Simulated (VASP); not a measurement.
# WSe2 (P6_3/mmc) in VASP: further runs

WSe2 is run at these levels: r2SCAN; tasks: relaxation of cell and atoms, single point.

Program: VASP 6.6.1. These are calculated values, not measurements. Logs are shortened: lines on timing, memory, paths and dates and some standing lists are left out, and cuts for length are marked.

**What was measured.**

“Time-resolved XUV ARPES with tunable 24–33 eV laser pulses at 30 meV resolution”, 2019, pmc:6684652 reports, for a bulk crystal of WSe2: band gap 1.3 eV (indirect).

The runs below are set against these values where they give the same quantity.

## Step 1: The cell of the first run

Symmetry: P6_3/mmc, No. 194, hexagonal system. The conventional cell has a = 3.290 Å, b = 3.290 Å, c = 12.970 Å, α = 90.00°, β = 90.00°, γ = 120.00°. Within 3.3 Å of W (site symmetry -6m2) lie 6 Se at 2.53 Å and 6 W at 3.29 Å. Se (site symmetry 3m) has 3 W at 2.53 Å and 7 Se at 3.29 to 3.35 Å within 3.4 Å.

## Step 2: Relaxation of cell and atoms, r2SCAN

File POSCAR:

```
WSe2
1.0
    3.2900000000      0.0000000000      0.0000000000
   -1.6450000000      2.8492235785      0.0000000000
    0.0000000000      0.0000000000     12.9700000000
W Se
2 4
Direct
    0.3333333333      0.6666666667      0.2500000000
    0.6666666667      0.3333333333      0.7500000000
    0.3333333333      0.6666666667      0.6210000000
    0.6666666667      0.3333333333      0.1210000000
    0.3333333333      0.6666666667      0.8790000000
    0.6666666667      0.3333333333      0.3790000000
```

File INCAR.step1:

```
PREC = Accurate ; ENCUT = 600
ISMEAR = -1 ; SIGMA = 0.1
LREAL = F ; LASPH = T
NELM = 100 ; GGA = PE
ALGO = Normal ; EDIFF = 1E-4
LWAVE = T ; LCHARG = F
```

File INCAR.step2:

```
PREC = Accurate ; ENCUT = 600
EDIFF = 1E-6 ; ISMEAR = -1
SIGMA = 0.1 ; LREAL = F
LASPH = T ; NELM = 100
ALGO = Normal ; ISIF = 3
LWAVE = F ; LCHARG = F
METAGGA = R2SCAN ; LMIXTAU = T
IBRION = 2 ; NSW = 100
EDIFFG = -0.002 ; ISTART = 1
```

File KPOINTS:

```
Automatic mesh
0
Gamma
  10 10 2
```

Potentials or basis: VASP PAW PBE potentials, release 64 (W_sv, Se).

Launch:

```bash
$ cat potpaw_PBE.64/W_sv/POTCAR potpaw_PBE.64/Se/POTCAR > POTCAR
$ cp INCAR.step1 INCAR
$ mpirun -np 1 vasp_std > vasp.out
$ cp INCAR.step2 INCAR
$ mpirun -np 1 vasp_std > vasp.out
```

OUTCAR:

```text
PREC = Accurate
   ENCUT = 600
   EDIFF = 1E-6
   ISMEAR = -1
   LREAL = F
   LASPH = T
   NELM = 100
   ISIF = 3
   METAGGA = R2SCAN
   IBRION = 2
   NSW = 100
   EDIFFG = -0.002
   ISTART = 1

 ion  position               nearest neighbor table
   1  0.333  0.667  0.250-   4 2.53   6 2.53   4 2.53   6 2.53   4 2.53   6 2.53
   2  0.667  0.333  0.750-   3 2.53   5 2.53   3 2.53   5 2.53   3 2.53   5 2.53
   3  0.333  0.667  0.621-   2 2.53   2 2.53   2 2.53
   4  0.667  0.333  0.121-   1 2.53   1 2.53   1 2.53
   5  0.333  0.667  0.879-   2 2.53   2 2.53   2 2.53
   6  0.667  0.333  0.379-   1 2.53   1 2.53   1 2.53

  LATTYP: Found a hexagonal cell.
 ALAT       =     3.2900000000
 C/A-ratio  =     3.9422492401

  Lattice vectors:

 A1 = (   3.2900000000,   0.0000000000,   0.0000000000)
 A2 = (  -1.6450000000,   2.8492235785,   0.0000000000)
 A3 = (   0.0000000000,   0.0000000000,  12.9700000000)

Analysis of symmetry for initial positions (statically):
=====================================================================
 Subroutine PRICEL returns:
 Original cell was already a primitive cell.

 Routine SETGRP: Setting up the symmetry group for a
 hexagonal supercell.

 Subroutine GETGRP returns: Found 24 space group operations
 (whereof 12 operations were pure point group operations)
 out of a pool of 24 trial point group operations.

The static configuration has the point symmetry D_3d.
 The point group associated with its full space group is D_6h.

Analysis of symmetry for dynamics (positions and initial velocities):
=====================================================================
 Subroutine PRICEL returns:
 Original cell was already a primitive cell.

 Routine SETGRP: Setting up the symmetry group for a
 hexagonal supercell.

 Subroutine GETGRP returns: Found 24 space group operations
 (whereof 12 operations were pure point group operations)
 out of a pool of 24 trial point group operations.

The dynamic configuration has the point symmetry D_3d.
 The point group associated with its full space group is D_6h.

 Subroutine INISYM returns: Found 24 space group operations
 (whereof 12 operations are pure point group operations),
 and found     1 'primitive' translations

----------------------------------------------------------------------------------------

                                     Primitive cell

  volume of cell :     121.5801

  direct lattice vectors                    reciprocal lattice vectors
     3.290000000  0.000000000  0.000000000     0.303951368  0.175486404  0.000000000
    -1.645000000  2.849223579  0.000000000     0.000000000  0.350972808  0.000000000
     0.000000000  0.000000000 12.970000000     0.000000000  0.000000000  0.077101002

  length of vectors
     3.290000000  3.290000000 12.970000000     0.350972808  0.350972808  0.077101002

  position of ions in fractional coordinates (direct lattice)
     0.333333333  0.666666667  0.250000000
     0.666666667  0.333333333  0.750000000
     0.333333333  0.666666667  0.621000000
     0.666666667  0.333333333  0.121000000
     0.333333333  0.666666667  0.879000000
     0.666666667  0.333333333  0.379000000

  ion indices of the primitive-cell ions
   primitive index   ion index
                 1           1
                 2           2
                 3           3
                 4           4
                 5           5
                 6           6

----------------------------------------------------------------------------------------

 KPOINTS: Automatic mesh

Automatic generation of k-mesh.
 Grid dimensions read from file:
 generate k-points for:   10   10    2

 Generating k-lattice:

  Cartesian coordinates                     Fractional coordinates (reciprocal lattice)
     0.030395137  0.017548640  0.000000000     0.100000000  0.000000000  0.000000000
     0.000000000  0.035097281  0.000000000     0.000000000  0.100000000  0.000000000
     0.000000000  0.000000000  0.038550501     0.000000000  0.000000000  0.500000000

  Length of vectors
     0.035097281  0.035097281  0.038550501

  Shift w.r.t. Gamma in fractional coordinates (k-lattice)
     0.000000000  0.000000000  0.000000000

 Subroutine IBZKPT returns following result:
 ===========================================

 Found     28 irreducible k-points:

 Following reciprocal coordinates:
            Coordinates               Weight
  0.000000  0.000000  0.000000      1.000000
  0.100000  0.000000  0.000000      6.000000
  0.200000  0.000000  0.000000      6.000000
  0.300000  0.000000  0.000000      6.000000
  0.400000 -0.000000  0.000000      6.000000
  0.500000  0.000000  0.000000      3.000000
[... 16 lines left out ...]
  0.300000  0.100000  0.500000     12.000000
  0.400000  0.100000  0.500000     12.000000
 [... further k-points ...]
   k-points           NKPTS =     28   k-points in BZ     NKDIM =     28   number of bands    NBANDS=     31
   number of dos      NEDOS =    301   number of ions     NIONS =      6
   total plane-waves  NPLWV =  84672
   dimension x,y,z NGX =    28 NGY =   28 NGZ =  108
   dimension x,y,z NGXF=    56 NGYF=   56 NGZF=  216
   ions per type =               2   4
   NGX,Y,Z   is equivalent  to a cutoff of  14.15, 14.15, 13.84 a.u.
   NGXF,Y,Z  is equivalent  to a cutoff of  28.30, 28.30, 27.69 a.u.
 SYSTEM =  unknown system
   PREC   = accura    normal or accurate (medium, high low for compatibility)
   ISTART =      1    job   : 0-new  1-cont  2-samecut
   ICHARG =      0    charge: 1-file 2-atom 10-const
   ISPIN  =      1    spin polarized calculation?
   LNONCOLLINEAR =      F non collinear calculations
   LSORBIT =      F    spin-orbit coupling
   LASPH  =      T    aspherical Exc in radial PAW
   ENCUT  =  600.0 eV  44.10 Ry    6.64 a.u.   6.57  6.57 25.90*2*pi/ulx,y,z
   NELM   =    100;   NELMIN=  2; NELMDL=  0     # of ELM steps
   EDIFF  = 0.1E-05   stopping-criterion for ELM
   LREAL  =      F    real-space projection
   EDIFFG = -.2E-02   stopping-criterion for IOM
   NSW    =    100    number of steps for IOM
   IBRION =      2    ionic relax: 0-MD 1-quasi-New 2-CG
   NFREE  =      1    steps in history (QN), initial steepest desc. (CG)
   ISIF   =      3    stress and relaxation
   ISYM   =      2    0-nonsym 1-usesym 2-fastsym
   POTIM  = 0.5000    time-step for ionic-motion
   TEBEG  =    0.0;   TEEND  =   0.0 temperature during run
   PSTRESS=    0.0 pullay stress
   NELECT =      52.0000    total number of electrons
   NUPDOWN=      -1.0000    fix difference up-down
   EMIN   =  10.00;   EMAX   =-10.00  energy-range for DOS
   EFERMI =   0.00;   METHOD = LEGACY
   ISMEAR =    -1;   SIGMA  =   0.10  broadening in eV -4-tet -1-fermi 0-gaus
   EFERMI_NEDOS =   21; number of points for ismear=-14 and -15
   IALGO  =     38    algorithm
   IMIX   =      4    mixing-type and parameters
     AMIX     =   0.40;   BMIX     =  1.00
     AMIX_MAG =   1.60;   BMIX_MAG =  1.00
  volume/ion in A,a.u.               =      20.26       136.74
  Fermi-wavevector in a.u.,A,eV,Ry     =   1.233451  2.330884 20.699914  1.521401
  Thomas-Fermi vector in A             =   2.368180
   LORBIT       =      0    0 simple, 1 ext, 2 COOP (PROOUT), +10 PAW based schemes
   METAGGA = R2SCAN    functional components
   LHFCALC =     F    Hartree Fock is set to
   AEXX    =    0.0000 exact exchange contribution
   IVDW    =     0    specifies the selected vdW correction
   LEPSILON=     F    determine dielectric tensor
   LRPA    =     F    only Hartree local field effects (RPA)
 conjugate gradient relaxation of ions
 non-spin polarized calculation
  energy-cutoff  :      600.00
  volume of cell :      121.58
 maximum number of plane-waves:      4120
 NGX is ok and might be reduce to    28

--------------------------------------- Ionic step        1  -------------------------------------------

 number of electron      51.9999998 magnetization

 Free energy of the ion-electron system (eV)
  ---------------------------------------------------
  ext. energy  EPLUGINS =         0.00000000
  ---------------------------------------------------
  free energy    TOTEN  =      -163.53525033 eV

  energy without entropy =     -163.53495632  energy(sigma->0) =     -163.53510333

------------------------ aborting loop because EDIFF is reached ----------------------------------------

  FORCE on cell =-STRESS in cart. coord.  units (eV):
  Direction    XX          YY          ZZ          XY          YZ          ZX
  --------------------------------------------------------------------------------------
  -------------------------------------------------------------------------------------
  Total        1.7375198      1.7375198      1.1428788      0.0000000      0.0000000      0.0000000
  in kB       22.8969665     22.8969665     15.0608115      0.0000000      0.0000000      0.0000000
  external PRESSURE =      20.2849148 kB  Pullay stress =       0.0000000 kB
[... 101 lines left out ...]
  FREE ENERGIE OF THE ION-ELECTRON SYSTEM (eV)
  ---------------------------------------------------
  free  energy   TOTEN  =      -163.5499680188 eV

  energy  without entropy=     -163.5496646598  energy(sigma->0) =     -163.54981634

[... ionic steps 4 to 30 ...]

--------------------------------------- Ionic step       31  -------------------------------------------

 number of electron      51.9999998 magnetization

------------------------ aborting loop because EDIFF is reached ----------------------------------------

  FORCE on cell =-STRESS in cart. coord.  units (eV):
  Direction    XX          YY          ZZ          XY          YZ          ZX
  --------------------------------------------------------------------------------------
  -------------------------------------------------------------------------------------
  Total        0.0177347      0.0177347      0.0128040      0.0000000      0.0000000     -0.0000000
  in kB        0.2175311      0.2175311      0.1570515      0.0000000      0.0000000     -0.0000000
  external PRESSURE =       0.1973713 kB  Pullay stress =       0.0000000 kB
[... 65 lines left out ...]
  energy  without entropy=     -163.5944304966  energy(sigma->0) =     -163.59450495

--------------------------------------- Ionic step       33  -------------------------------------------

 number of electron      51.9999998 magnetization

 Free energy of the ion-electron system (eV)
  ---------------------------------------------------
  ext. energy  EPLUGINS =         0.00000000
  ---------------------------------------------------
  free energy    TOTEN  =      -163.59458066 eV

  energy without entropy =     -163.59443150  energy(sigma->0) =     -163.59450608

 E-fermi :   5.8028     XC(G=0): -10.9032

 val. band max:        5.2030359148   @ k =   0.0000   0.0000   0.0000
 cond. band min:       6.5713082202   @ k =   0.2000   0.2000   0.0000
 fundamental gap:      1.3682723055
 Fermi energy:         5.8027952740

 k-point     1 :       0.0000    0.0000    0.0000
  band No.  band energies     occupation
      1     -71.0308      2.00000
      2     -71.0308      2.00000
      3     -34.6062      2.00000
      4     -34.6061      2.00000
      5     -34.5056      2.00000
      6     -34.5056      2.00000
[... 805 lines left out ...]
     30       7.8312      0.00000
     31       8.9083      0.00000

 [... further k-points ...]

------------------------ aborting loop because EDIFF is reached ----------------------------------------

  FORCE on cell =-STRESS in cart. coord.  units (eV):
  Direction    XX          YY          ZZ          XY          YZ          ZX
  --------------------------------------------------------------------------------------
  -------------------------------------------------------------------------------------
  Total        0.0078396      0.0078396      0.0005229      0.0000000     -0.0000000      0.0000000
  in kB        0.0961516      0.0961516      0.0064138      0.0000000     -0.0000000      0.0000000
  external PRESSURE =       0.0662390 kB  Pullay stress =       0.0000000 kB
[... 21 lines left out ...]
  FREE ENERGIE OF THE ION-ELECTRON SYSTEM (eV)
  ---------------------------------------------------
  free  energy   TOTEN  =      -163.5945806568 eV

  energy  without entropy=     -163.5944315031  energy(sigma->0) =     -163.59450608

 reached required accuracy - stopping structural energy minimisation
```

It took 90 min on 1 thread of Intel Xeon 6975P-C (Granite Rapids), shared host; peak memory 0.39 GiB.

What came out:

| Quantity | Value |
| --- | --- |
| Free energy | -163.5946 eV |
| Relaxed volume | 21.77 Å³/atom |
| Relaxed cell | a = 3.318 Å, b = 3.318 Å, c = 13.705 Å, α = 90.00°, β = 90.00°, γ = 120.00° |
| Space group after relaxing (to 0.1 Å) | P6_3/mmc (No. 194) |
| Energy gained by relaxing | 9.9 meV/atom |
| Ionic steps | 33 |
| Pressure after relaxing | 0.0 GPa |
| Band gap on the k mesh | 1.37 eV (least direct gap 1.87 eV) |

The path:
| step | energy change (eV) | largest force (eV/Å) | pressure (GPa) | volume (Å³) |
| --- | --- | --- | --- | --- |
| 1 | 0.0000 | 0.1143 | 2.03 | 121.58 |
| 2 | 0.0014 | 0.5461 | -2.58 | 126.15 |
| 3 | -0.0147 | 0.3294 | -0.30 | 123.78 |
| 4 | -0.0266 | 0.0955 | 0.06 | 124.72 |
| 5 | -0.0269 | 0.0603 | 0.13 | 124.86 |
| 6 | -0.0367 | 0.0491 | 0.10 | 125.63 |
| 7 | -0.0545 | 0.0152 | 0.13 | 127.94 |
| 8 | -0.0545 | 0.0644 | 0.61 | 132.48 |
| 9 | -0.0586 | 0.0454 | 0.44 | 130.58 |
| 10 | -0.0424 | 0.3127 | -2.21 | 133.64 |
| 11 | -0.0591 | 0.0093 | 0.02 | 131.04 |
| 12 | -0.0591 | 0.0268 | 0.00 | 131.16 |
| 13 | -0.0592 | 0.0085 | 0.01 | 131.10 |
| 14 | -0.0592 | 0.0064 | -0.10 | 131.15 |
| 15 | -0.0592 | 0.0039 | -0.02 | 131.11 |
| 16 | -0.0593 | 0.0038 | -0.01 | 131.06 |
| 17 | -0.0593 | 0.0020 | 0.02 | 130.92 |
| 18 | -0.0593 | 0.0016 | 0.02 | 130.86 |
| 19 | -0.0593 | 0.0002 | 0.05 | 130.76 |
| 20 | -0.0593 | 0.0004 | 0.04 | 130.80 |
| 21 | -0.0593 | 0.0006 | 0.03 | 130.79 |
| 22 | -0.0593 | 0.0014 | 0.03 | 130.76 |
| 23 | -0.0593 | 0.0047 | 0.01 | 130.70 |
| 24 | -0.0593 | 0.0112 | -0.03 | 130.59 |
| 25 | -0.0593 | 0.0072 | -0.01 | 130.66 |
| 26 | -0.0593 | 0.0031 | 0.01 | 130.64 |
| 27 | -0.0593 | 0.0004 | 0.02 | 130.62 |
| 28 | -0.0593 | 0.0077 | 0.05 | 130.59 |
| 29 | -0.0593 | 0.0017 | 0.02 | 130.62 |
| 30 | -0.0593 | 0.0014 | 0.02 | 130.62 |
| 31 | -0.0593 | 0.0006 | 0.02 | 130.62 |
| 32 | -0.0593 | 0.0007 | 0.02 | 130.62 |
| 33 | -0.0593 | 0.0001 | 0.01 | 130.63 |

Final structure:
```xyz
6
Lattice="3.3175 0.0000 0.0000 -1.6588 2.8731 0.0000 0.0000 0.0000 13.7051" Properties=species:S:1:pos:R:3 pbc="T T T"
W     0.0000    1.9154    3.4263
W     1.6588    0.9577   10.2789
Se    0.0000    1.9154    8.6158
Se    1.6588    0.9577    1.7632
Se    0.0000    1.9154   11.9420
Se    1.6588    0.9577    5.0894
```

Caveat: the PAW data sets were made with another functional, which shifts forces and pressure a little; spin-orbit coupling is left out, which moves the levels of the heavy elements. Zero-point motion and thermal expansion aren't in these numbers.

[end of part 1 of 2]
